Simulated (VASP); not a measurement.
Crystal: Pd.

```
CELL_PARAMETERS angstrom
2.76256 0.00000 0.00000
-1.38128 2.39245 0.00000
0.00000 0.00000 9.11839
ATOMIC_POSITIONS crystal
Pd 0.00000 0.00000 0.00000
Pd 0.33333 0.66667 0.25000
Pd 0.00000 0.00000 0.50000
Pd 0.66667 0.33333 0.75000
```

This isn't the form of Pd at room conditions, which is fcc.

Base run:

| Item | Value |
| --- | --- |
| Program | VASP 6.6.1 |
| Functional | PBEsol |
| Potentials or basis | VASP PAW PBE potentials, release 64 (Pd) |
| Cutoff | 500 eV |
| k mesh | 10 × 10 × 3 |
| Occupations | methfessel-paxton, width 0.1 eV |
| Spin | no spin polarisation |

Its results: band gap on the k mesh zero (bands 20 and 21 overlap by 0.88 eV); pressure -6.5 GPa.

Q: The run is repeated on the same cell with these changes: functional from PBEsol to LDA; potentials or basis from VASP PAW PBE potentials, release 64 (Pd) to VASP PAW LDA potentials, release 64 (Pd). What comes out?

A: Band gap on the k mesh zero (bands 20 and 21 overlap by 0.88 eV); pressure -11.6 GPa.

Caveats: the cell stands under tension; the PAW data sets were made with another functional, which shifts forces and pressure a little (at least some runs).

Wall time of the runs with 4 atoms in the input: LDA single point, 29 s; PBEsol single point, 36 s. They ran on one MPI rank of Intel Xeon 8481C. Launch command: `mpirun -np 1 vasp_std > vasp.out`. Each time covers all that its run computed. The hosts were shared with other jobs, which can slow a run.
